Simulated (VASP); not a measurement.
# Ca5Pb3S8 (P1) in VASP: settings compared

Ca5Pb3S8 is run at these levels: PBEsol, HSE06; tasks: relaxation of volume and atoms at fixed shape, single point.

Everything below comes from runs of VASP 6.6.1. Logs are shortened: lines on timing, memory, paths and dates and some standing lists are left out, and cuts for length are marked.

### 1 The cell of the first run

The typed cell holds 64 atoms: a = 11.469 Å, b = 11.469 Å, c = 11.469 Å, α = 90.00°, β = 90.00°, γ = 90.00°.

### 2 Relaxation of volume and atoms at fixed shape, PBEsol

File INCAR:

```
SYSTEM = Ca5Pb3S8
PREC = Accurate
ENCUT = 500
EDIFF = 1E-7
ISMEAR = -1
SIGMA = 0.05
LREAL = Auto
LASPH = .TRUE.
NELM = 120
ALGO = Normal
ISIF = 8
LWAVE = .FALSE.
LCHARG = .FALSE.
GGA = PS
IBRION = 2
NSW = 100
EDIFFG = -0.03
ISYM = -1
GGA_COMPAT = .FALSE.
NELMIN = 4
KPAR = 1
```

File KPOINTS:

```
explicit points
1
Reciprocal
  0.25000000   0.25000000   0.25000000 1
```

File POSCAR:

```
Ca5Pb3S8
1.0
   11.4691910000      0.0000000000      0.0000000000
    0.0000000000     11.4691910000      0.0000000000
    0.0000000000      0.0000000000     11.4691910000
S Pb Ca
32 12 20
Direct
    0.2491570000      0.0006720000      0.0038980000
    0.2509330000      0.0001140000      0.4980800000
    0.2489770000      0.5001320000      0.0025060000
    0.2477210000      0.4991740000      0.5027260000
    0.7510870000      0.9995320000      0.9991200000
    0.7514260000      0.9978680000      0.5012040000
    0.7476200000      0.5019630000      0.9969070000
    0.7528880000      0.5001300000      0.4989500000
    0.9995970000      0.2527010000      0.9988220000
    0.0017520000      0.2507750000      0.4989320000
    0.9969750000      0.7504460000      0.0000460000
    0.0004880000      0.7502140000      0.4989300000
    0.4994960000      0.2500010000      0.0011060000
    0.4983430000      0.2491020000      0.4974290000
    0.5000200000      0.7510820000      0.0010690000
    0.4961930000      0.7472560000      0.4970870000
    0.9985820000      0.9995420000      0.2518070000
    0.0011950000      0.0004340000      0.7537830000
    0.9982600000      0.5030540000      0.2499360000
    0.9965370000      0.4994560000      0.7464700000
    0.4981460000      0.0006150000      0.2498940000
    0.5006400000      0.0020960000      0.7517900000
    0.5001180000      0.5021200000      0.2484340000
    0.4991440000      0.4996120000      0.7475850000
    0.2506170000      0.2502850000      0.2535400000
    0.2522910000      0.2460420000      0.7515500000
    0.2478900000      0.7480380000      0.2500650000
    0.2483170000      0.7474240000      0.7469750000
    0.7493480000      0.2528150000      0.2496590000
    0.7487400000      0.2527830000      0.7484420000
    0.7489490000      0.7507150000      0.2479280000
    0.7538870000      0.7488080000      0.7466500000
    0.0004010000      0.0004420000      0.0005330000
    0.0007110000      0.5012130000      0.0007810000
    0.5009300000      0.9996500000      0.9997880000
    0.4990150000      0.5017800000      0.4974440000
    0.2492160000      0.2510130000      0.9995380000
    0.7479620000      0.2494940000      0.0009360000
    0.2504220000      0.5009910000      0.2506330000
    0.2545580000      0.5002910000      0.7517880000
    0.7514400000      0.9994050000      0.7507650000
    0.7506790000      0.4981130000      0.7455310000
    0.9996190000      0.7487490000      0.7517460000
    0.4994550000      0.7494950000      0.7499460000
    0.0006510000      0.0008810000      0.5008520000
    0.0017520000      0.5000330000      0.5013700000
    0.4995000000      0.0003470000      0.5023700000
    0.4996970000      0.4960620000      0.0001670000
    0.2529850000      0.2502650000      0.5011130000
    0.2505610000      0.7528520000      0.0022010000
    0.2513340000      0.7529110000      0.5023310000
    0.7503910000      0.2503690000      0.4997690000
    0.7443360000      0.7522660000      0.0020100000
    0.7477690000      0.7513390000      0.5006830000
    0.2507120000      0.0015700000      0.2485430000
    0.2502630000      0.9993010000      0.7551130000
    0.7505180000      0.0037550000      0.2489520000
    0.7506020000      0.4974340000      0.2463730000
    0.9998570000      0.2509470000      0.2490980000
    0.9992390000      0.2488240000      0.7495850000
    0.9987970000      0.7513550000      0.2524790000
    0.5017100000      0.2525850000      0.2501050000
    0.4988830000      0.2508240000      0.7518890000
    0.5002450000      0.7503930000      0.2497830000
```

Potentials or basis: VASP PAW PBE potentials, release 64 (S, Pb_d, Ca_sv).

Run with:

```sh
cat potpaw_PBE.64/S/POTCAR potpaw_PBE.64/Pb_d/POTCAR potpaw_PBE.64/Ca_sv/POTCAR > POTCAR
mpirun -np 4 vasp_std > vasp.out
```

OUTCAR:

```text
SYSTEM = Ca5Pb3S8
   PREC = Accurate
   ENCUT = 500
   EDIFF = 1E-7
   ISMEAR = -1
   LREAL = Auto
   LASPH = .TRUE.
   NELM = 120
   ISIF = 8
   GGA = PS
   IBRION = 2
   NSW = 100
   EDIFFG = -0.03
   ISYM = -1
   NELMIN = 4

 ion  position               nearest neighbor table
   1  0.249  0.001  0.004-  55 2.81  50 2.84  33 2.85  56 2.85  37 2.87  35 2.89
   2  0.251  0.000  0.498-  51 2.84  47 2.85  55 2.86  49 2.87  45 2.87  56 2.95
   3  0.249  0.500  0.003-  39 2.85  34 2.85  37 2.86  48 2.88  40 2.88  50 2.90
   4  0.248  0.499  0.503-  46 2.82  49 2.86  40 2.86  36 2.88  39 2.89  51 2.91
   5  0.751  1.000  0.999-  53 2.84  41 2.85  33 2.86  57 2.87  38 2.87  35 2.87
   6  0.751  0.998  0.501-  54 2.83  45 2.86  41 2.86  47 2.89  57 2.89  52 2.90
[... 24 lines left out ...]
  31  0.749  0.751  0.248-  53 2.82  64 2.85  61 2.87  54 2.90  57 2.90  58 2.91
  32  0.754  0.749  0.747-  43 2.82  54 2.82  41 2.87  42 2.88  44 2.92  53 2.93
  33  0.000  0.000  0.001-  18 2.83   1 2.85   5 2.86  11 2.87  17 2.88   9 2.89  41 4.04  37 4.05
                            43 4.06  38 4.07
  34  0.001  0.501  0.001-   3 2.85   9 2.85  19 2.86  11 2.86   7 2.90  20 2.92  43 4.03  37 4.04
                            39 4.05  40 4.08  38 4.09  42 4.10
  35  0.501  1.000  1.000-  22 2.84  15 2.85  21 2.87   5 2.87  13 2.87   1 2.89  38 4.03  41 4.05
                            44 4.05  37 4.08
  36  0.499  0.502  0.497-  16 2.82  23 2.86  24 2.87   4 2.88  14 2.90   8 2.91  39 4.02  40 4.05
                            42 4.05  44 4.06
  37  0.249  0.251  1.000-  26 2.85   3 2.86   9 2.86  13 2.87   1 2.87  25 2.91  40 4.03  34 4.04
                            33 4.05  39 4.06  35 4.08
  38  0.748  0.249  0.001-  13 2.85  29 2.85   5 2.87   9 2.89   7 2.90  30 2.90  35 4.03  41 4.06
                            33 4.07  42 4.09  34 4.09
  39  0.250  0.501  0.251-  27 2.83   3 2.85  23 2.86  25 2.88   4 2.89  19 2.89  36 4.02  34 4.05
                            37 4.06
  40  0.255  0.500  0.752-  24 2.81  28 2.84   4 2.86   3 2.88  26 2.92  20 2.96  44 4.01  37 4.03
                            36 4.05  34 4.08  43 4.08
  41  0.751  0.999  0.751-   5 2.85   6 2.86  18 2.86  32 2.87  22 2.88  30 2.91  33 4.04  43 4.05
                            35 4.05  38 4.06  44 4.07
  42  0.751  0.498  0.746-  30 2.81  20 2.82   8 2.83  32 2.88   7 2.88  24 2.89  43 4.05  36 4.05
                            44 4.08  38 4.09  34 4.10
  43  1.000  0.749  0.752-  32 2.82  11 2.85  28 2.85  20 2.86  18 2.89  12 2.90  34 4.03  41 4.05
                            42 4.05  33 4.06  40 4.08
  44  0.499  0.749  0.750-  24 2.87  15 2.88  28 2.88  22 2.90  16 2.90  32 2.92  40 4.01  35 4.05
                            36 4.06  41 4.07  42 4.08
  45  0.001  0.001  0.501-  17 2.86   6 2.86  10 2.87   2 2.87  12 2.88  18 2.90
[... 17 lines left out ...]
  63  0.499  0.251  0.752-  26 2.83  22 2.85  24 2.85  13 2.86  30 2.87  14 2.92
  64  0.500  0.750  0.250-  16 2.84  23 2.85  31 2.85  15 2.85  21 2.87  27 2.89

IMPORTANT INFORMATION: All symmetrisations will be switched off!
NOSYMM: (Re-)initialisation of all symmetry stuff for point group C_1.

----------------------------------------------------------------------------------------

                                     Primitive cell

  volume of cell :    1508.6842

  direct lattice vectors                    reciprocal lattice vectors
    11.469191000  0.000000000  0.000000000     0.087190108  0.000000000  0.000000000
     0.000000000 11.469191000  0.000000000     0.000000000  0.087190108  0.000000000
     0.000000000  0.000000000 11.469191000     0.000000000  0.000000000  0.087190108

  length of vectors
    11.469191000 11.469191000 11.469191000     0.087190108  0.087190108  0.087190108

  position of ions in fractional coordinates (direct lattice)
     0.249157000  0.000672000  0.003898000
     0.250933000  0.000114000  0.498080000
     0.248977000  0.500132000  0.002506000
     0.247721000  0.499174000  0.502726000
[... 50 lines left out ...]
   IMIX   =      4    mixing-type and parameters
     AMIX     =   0.40;   BMIX     =  1.00
     AMIX_MAG =   1.60;   BMIX_MAG =  1.00
  volume/ion in A,a.u.               =      23.57       159.08
  Fermi-wavevector in a.u.,A,eV,Ry     =   1.176535  2.223328 18.833644  1.384234
  Thomas-Fermi vector in A             =   2.312897
   LORBIT       =      0    0 simple, 1 ext, 2 COOP (PROOUT), +10 PAW based schemes
   GGA     = PS    functional components
   LHFCALC =     F    Hartree Fock is set to
   AEXX    =    0.0000 exact exchange contribution
   IVDW    =     0    specifies the selected vdW correction
   LEPSILON=     F    determine dielectric tensor
   LRPA    =     F    only Hartree local field effects (RPA)
 conjugate gradient relaxation of ions
 non-spin polarized calculation
  energy-cutoff  :      500.00
  volume of cell :     1508.68
 maximum number of plane-waves:     38316
 NGX is ok and might be reduce to    84

--------------------------------------- Ionic step        1  -------------------------------------------

 number of electron     559.9999992 magnetization

 Free energy of the ion-electron system (eV)
  ---------------------------------------------------
  ext. energy  EPLUGINS =         0.00000000
  ---------------------------------------------------
  free energy    TOTEN  =      -329.96612883 eV

  energy without entropy =     -329.96612883  energy(sigma->0) =     -329.96612883

------------------------ aborting loop because EDIFF is reached ----------------------------------------

  FORCE on cell =-STRESS in cart. coord.  units (eV):
  Direction    XX          YY          ZZ          XY          YZ          ZX
  --------------------------------------------------------------------------------------
  -------------------------------------------------------------------------------------
  Total        6.2105740      8.6959785      9.6069775     -0.8068337     -0.9833347     -1.0727605
  in kB        6.5954429      9.2348678     10.2023214     -0.8568331     -1.0442719     -1.1392394
  external PRESSURE =       8.6775440 kB  Pullay stress =       0.0000000 kB
[... 275 lines left out ...]
  FREE ENERGIE OF THE ION-ELECTRON SYSTEM (eV)
  ---------------------------------------------------
  free  energy   TOTEN  =      -330.5831408492 eV

  energy  without entropy=     -330.5831408491  energy(sigma->0) =     -330.58314085

[... ionic steps 4 to 10 ...]

--------------------------------------- Ionic step       11  -------------------------------------------

 number of electron     559.9999996 magnetization

------------------------ aborting loop because EDIFF is reached ----------------------------------------
[... 191 lines left out ...]
--------------------------------------- Ionic step       13  -------------------------------------------

 number of electron     559.9999999 magnetization

 Free energy of the ion-electron system (eV)
  ---------------------------------------------------
  ext. energy  EPLUGINS =         0.00000000
  ---------------------------------------------------
  free energy    TOTEN  =      -330.93076651 eV

  energy without entropy =     -330.93076651  energy(sigma->0) =     -330.93076651

 E-fermi :   5.2784     XC(G=0):  -9.7334

 val. band max:        3.9818571370   @ k =   0.2500   0.2500   0.2500
 cond. band min:       6.5184744159   @ k =   0.2500   0.2500   0.2500
 fundamental gap:      2.5366172788
 Fermi energy:         5.2783814776

 k-point     1 :       0.2500    0.2500    0.2500
  band No.  band energies     occupation
      1     -35.5864      2.00000
      2     -35.5822      2.00000
      3     -35.5810      2.00000
      4     -35.5786      2.00000
      5     -35.4982      2.00000
      6     -35.4918      2.00000
[... 284 lines left out ...]
    291       7.1091      0.00000
    292       7.1591      0.00000
 [bands above 292 left out]

------------------------ aborting loop because EDIFF is reached ----------------------------------------

  FORCE on cell =-STRESS in cart. coord.  units (eV):
  Direction    XX          YY          ZZ          XY          YZ          ZX
  --------------------------------------------------------------------------------------
  -------------------------------------------------------------------------------------
  Total       -0.5411247      0.0984501      0.1994802     -0.7417096     -1.1923206     -1.1575163
  in kB       -0.5694032      0.1035949      0.2099048     -0.7804705     -1.2546297     -1.2180066
  external PRESSURE =      -0.0853011 kB  Pullay stress =       0.0000000 kB
[... 79 lines left out ...]
  FREE ENERGIE OF THE ION-ELECTRON SYSTEM (eV)
  ---------------------------------------------------
  free  energy   TOTEN  =      -330.9307665141 eV

  energy  without entropy=     -330.9307665140  energy(sigma->0) =     -330.93076651

 reached required accuracy - stopping structural energy minimisation
```

Run time: 40 min. Hardware: 4 MPI ranks of Intel Xeon 6975P-C (Granite Rapids), shared host; peak memory 0.55 GiB.

Results:

* Free energy: -330.9308 eV
* Relaxed volume: 23.79 Å³/atom
* Relaxed cell: a = 11.504 Å, b = 11.504 Å, c = 11.504 Å, α = 90.00°, β = 90.00°, γ = 90.00°
* Space group after relaxing (to 0.1 Å): P1 (No. 1)
* Energy gained by relaxing: 15.1 meV/atom
* Ionic steps: 13
* Pressure after relaxing: 0.0 GPa
* Largest force after relaxing: 0.025 eV/Å
* Band gap on the k mesh: 2.54 eV

Forces on the atoms (eV/Å):
```
S   -0.005  0.005 -0.007
S    0.004  0.012 -0.015
S    0.015  0.007 -0.016
S   -0.009 -0.006 -0.003
S   -0.002  0.006  0.002
S   -0.007  0.007 -0.005
S   -0.011 -0.004  0.020
S    0.007 -0.007  0.010
S    0.006 -0.011  0.002
S   -0.002 -0.001 -0.012
S    0.007  0.001 -0.003
S    0.005  0.002 -0.003
S    0.007  0.009  0.002
S   -0.003 -0.008 -0.005
S    0.006 -0.009  0.008
S   -0.001  0.007  0.012
S   -0.006 -0.011 -0.012
S   -0.005  0.013 -0.003
S   -0.012  0.000  0.007
S   -0.002  0.001 -0.003
S    0.000 -0.008  0.002
S   -0.004 -0.002 -0.010
S    0.001  0.005 -0.003
S   -0.004  0.001  0.020
S   -0.002 -0.004 -0.009
S    0.005 -0.008 -0.007
S    0.008  0.000 -0.005
S    0.008  0.016 -0.007
S   -0.003 -0.006  0.005
S   -0.001  0.000  0.004
S    0.003 -0.006  0.010
S   -0.006  0.004  0.004
Pb  -0.005 -0.007 -0.011
Pb   0.007 -0.002 -0.008
Pb   0.002  0.003 -0.007
Pb  -0.006  0.001  0.023
Pb  -0.001  0.001 -0.001
Pb   0.007 -0.011 -0.005
Pb  -0.002 -0.002 -0.009
Pb  -0.007  0.012 -0.005
Pb  -0.006 -0.003  0.013
Pb   0.008  0.003  0.020
Pb  -0.009  0.003  0.003
Pb   0.006 -0.004 -0.002
Ca  -0.001 -0.007 -0.010
Ca  -0.001  0.005  0.006
Ca  -0.003  0.005 -0.006
Ca   0.003 -0.003  0.012
Ca   0.002  0.017 -0.009
Ca   0.000  0.001 -0.004
Ca   0.004 -0.005  0.006
Ca  -0.009  0.007  0.008
Ca   0.015 -0.003  0.001
Ca   0.001 -0.003  0.025
Ca   0.000 -0.003 -0.017
Ca  -0.005  0.007 -0.003
Ca  -0.001 -0.008 -0.001
Ca   0.002 -0.005  0.011
Ca   0.006  0.004 -0.020
Ca  -0.008  0.011  0.008
Ca   0.009 -0.017 -0.003
Ca  -0.009  0.006 -0.005
Ca   0.006  0.003  0.004
Ca   0.003 -0.010  0.007
```

Stress tensor (GPa, compression positive):
```
-0.06 -0.08 -0.12
-0.08  0.01 -0.13
-0.12 -0.13  0.02
```

Step by step:
```tsv
step	energy change (eV)	largest force (eV/Å)	pressure (GPa)	volume (Å³)
1	0.0000	0.9577	0.87	1508.68
2	-0.5136	0.6120	-0.41	1536.73
3	-0.6170	0.4002	-1.17	1555.36
4	-0.9009	0.1560	-0.17	1526.75
5	-0.9176	0.1523	0.17	1517.83
6	-0.9413	0.1157	0.05	1520.68
7	-0.9522	0.0998	-0.08	1523.98
8	-0.9523	0.0984	-0.09	1524.39
9	-0.9583	0.0510	0.07	1520.51
10	-0.9585	0.0442	0.13	1519.12
11	-0.9627	0.0408	0.02	1521.88
12	-0.9630	0.0412	-0.01	1522.75
13	-0.9646	0.0250	-0.01	1522.61
```

Final structure:
```xyz
64
Lattice="11.5044 0.0000 0.0000 0.0000 11.5044 0.0000 0.0000 0.0000 11.5044" Properties=species:S:1:pos:R:3 pbc="T T T"
S     2.8773   11.4387    0.0189
S     2.8724   11.4935    5.7528
S     2.9458    5.8456    0.0133
S     2.8034    5.7683    5.7570
S     8.6251   11.4131    0.1048
S     8.6398   11.5017    5.7037
S     8.5598    5.8334    0.0670
S     8.6856    5.7645    5.6686
S    11.4980    2.8943    0.0085
S     0.0012    2.8763    5.7403
S    11.4908    8.6342    0.0959
S    11.5031    8.6364    5.7001
S     5.7467    2.9516    0.0119
S     5.7595    2.8282    5.7433
S     5.7405    8.5740    0.0734
S     5.7504    8.7043    5.6760
S    11.4978    0.0138    2.9473
S     0.0805    0.0721    8.5353
S    11.4318    5.7502    2.9290
S    11.5025    5.6599    8.5386
S     5.7491    0.0169    2.9328
S     5.6816    0.0704    8.5415
S     5.8192    5.7439    2.8272
S     5.7550    5.6549    8.7055
S     2.8757    2.7992    2.9578
S     2.8816    2.8138    8.5617
S     2.8647    8.6999    2.8851
S     2.8751    8.7105    8.6285
S     8.6247    2.8725    2.9244
S     8.6277    2.8721    8.5307
S     8.6189    8.6416    2.8860
S     8.6282    8.6331    8.6141
Pb   11.5014   11.4989    0.0431
Pb   11.4865    5.7756    0.0157
Pb    5.7486   11.4846    0.0357
Pb    5.7678    5.7386    5.7255
Pb    2.8837    2.8806    0.0154
Pb    8.6115    2.8955    0.0244
Pb    2.8707    5.7784    2.8915
Pb    2.8754    5.7241    8.6309
Pb    8.6383    0.0116    8.5910
Pb    8.6255    5.7359    8.5955
Pb    0.0122    8.6453    8.5979
Pb    5.7384    8.6480    8.6197
Ca    0.0154    0.0156    5.7461
Ca   11.4981    5.7444    5.7387
Ca    5.7442    0.0098    5.7429
Ca    5.7524    5.7657    0.0056
Ca    2.8695    2.8560    5.7582
Ca    2.8721    8.6383    0.0183
Ca    2.8713    8.6544    5.7454
Ca    8.6420    2.8731    5.7282
Ca    8.6126    8.6278    0.0235
Ca    8.6274    8.6384    5.7218
Ca    2.8722   11.5030    2.9099
Ca    2.8807    0.0094    8.6169
Ca    8.6251   11.4990    2.8973
Ca    8.6249    5.7683    2.8681
Ca   11.5008    2.8758    2.9033
Ca    0.0103    2.8649    8.5996
Ca   11.4842    8.6447    2.8969
Ca    5.7524    2.8738    2.8884
Ca    5.7508    2.8655    8.6154
Ca    5.7526    8.6413    2.8762
```

Caveat: the PAW data sets were made with another functional, which shifts forces and pressure a little; spin-orbit coupling is left out, which moves the levels of the heavy elements; a shifted mesh leaves out Γ, where band edges can lie.

(Continued in part 2 of 2.)
